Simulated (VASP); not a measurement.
FrI, 2 atoms in the cell. Symmetry: F-43m, No. 216, cubic system. The conventional cell has a = 8.737 Å, b = 8.737 Å, c = 8.737 Å, α = 90.00°, β = 90.00°, γ = 90.00°. Within 5.0 Å of Fr (site symmetry -43m) lie 4 I at 3.78 Å. Within 5.0 Å of I (site symmetry -43m) lie 4 Fr at 3.78 Å. 

* Program: VASP 6.6.1
* Task: single point
* Functional: PBE
* Potentials or basis: VASP PAW PBE potentials, release 64 (Fr_sv, I)
* Cutoff: 520 eV
* k mesh: 8 × 8 × 8
* Occupations: gaussian, width 0.05 eV
* Spin: no spin polarisation
* Dipole correction: no
* Further INCAR settings: ALGO = Normal; EDIFF = 1e-06; NBANDS = 15

Potentials or basis: VASP PAW PBE potentials, release 64 (Fr_sv, I).

The run is started by

```console
$ cat potpaw_PBE.64/Fr_sv/POTCAR potpaw_PBE.64/I/POTCAR > POTCAR
$ mpirun -np 1 vasp_std > vasp.out
```

Hardware: 1 thread of Intel(R) Xeon(R) Platinum 8488C (Sapphire Rapids), on a shared host.

Estimate the wall time of this run.

Wall time 50 s on 1 thread of Intel(R) Xeon(R) Platinum 8488C (Sapphire Rapids), on a shared host, peak memory 0.38 GiB. Counts: scf iterations 14, k points 29.
